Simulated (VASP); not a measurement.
Ti, 1 atom in the cell. Symmetry: Fm-3m, No. 225, cubic system. The conventional cell has a = 3.919 Å, b = 3.919 Å, c = 3.919 Å, α = 90.00°, β = 90.00°, γ = 90.00°. Ti (site symmetry m-3m) has 12 Ti at 2.77 Å within 3.7 Å. This isn't the form of Ti at room conditions, which is hcp.

```yaml
Program: VASP 6.6.1
Task: single point
Functional: LDA
Potentials_or_basis: VASP PAW LDA potentials, release 64 (Ti_sv)
Cutoff: 520 eV
k_mesh: 22 × 22 × 22
Occupations: gaussian, width 0.15 eV
Spin: collinear spin
Starting_moments: "[0.625] μB"
Fixed_moment: 0.625 μB
Dipole_correction: no
Further_INCAR_settings: ALGO = Fast; EDIFF = 1e-06; NBANDS = 16
```

Potentials or basis: VASP PAW LDA potentials, release 64 (Ti_sv).

Run with:

```console
$ cat potpaw_LDA.64/Ti_sv/POTCAR > POTCAR
$ mpirun -np 1 vasp_std > vasp.out
```

Hardware: 1 thread of Intel(R) Xeon(R) 6975P-C (Granite Rapids) (shared host).

Estimate the wall time of this run.

It took 71 s on 1 thread of Intel(R) Xeon(R) 6975P-C (Granite Rapids) (shared host), peak memory 0.22 GiB. Counts: scf iterations 15, k points 328.
